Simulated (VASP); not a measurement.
A run of VASP 6.6.1 is set up as follows.

Contents of INCAR:

```
  ALGO = Fast
  EDIFF = 1E-6
  ENCUT = 520
  GGA = PE
  ISIF = 2
  ISMEAR = 0
  LASPH = T
  LCHARG = F
  LREAL = F
  LWAVE = F
  NBANDS = 18
  NELM = 60
  PREC = Accurate
  SIGMA = 0.1
```

KPOINTS

```
k-points
0
Gamma
  6 6 4
```

Contents of POSCAR:

```
NaW
1.0
    2.5977136386      0.0000000000      0.0000000000
    0.0000000000      2.5977136386      0.0000000000
    0.0000000000      0.0000000000      5.9713697179
Na W
1 1
Direct
    0.5000000000      0.5000000000      0.0000000000
    0.5000000000      0.5000000000      0.5000000000
```

Potentials or basis: VASP PAW PBE potentials, release 64 (Na_pv, W_sv).

Launch:

```sh
$ cat potpaw_PBE.64/Na_pv/POTCAR potpaw_PBE.64/W_sv/POTCAR > POTCAR
$ mpirun -np 1 vasp_std > vasp.out
```

(1) What does it give for the band gap on the k mesh?

(2) What does it give for the pressure?

Results:

(1) zero (an odd number of electrons rules out a gap without spin polarisation).

(2) 0.1 GPa.

Caveat: the k points lie up to 0.40 Å⁻¹ apart, too coarse for converged energies and pressures of a metal; spin-orbit coupling is left out, which moves the levels of the heavy elements.

Run time: the PBE single point behind this (2 atoms in its input) took 8.2 s (wall time) on one MPI rank of Intel Xeon 6975P-C (Granite Rapids). The host was shared, so the time is rough.
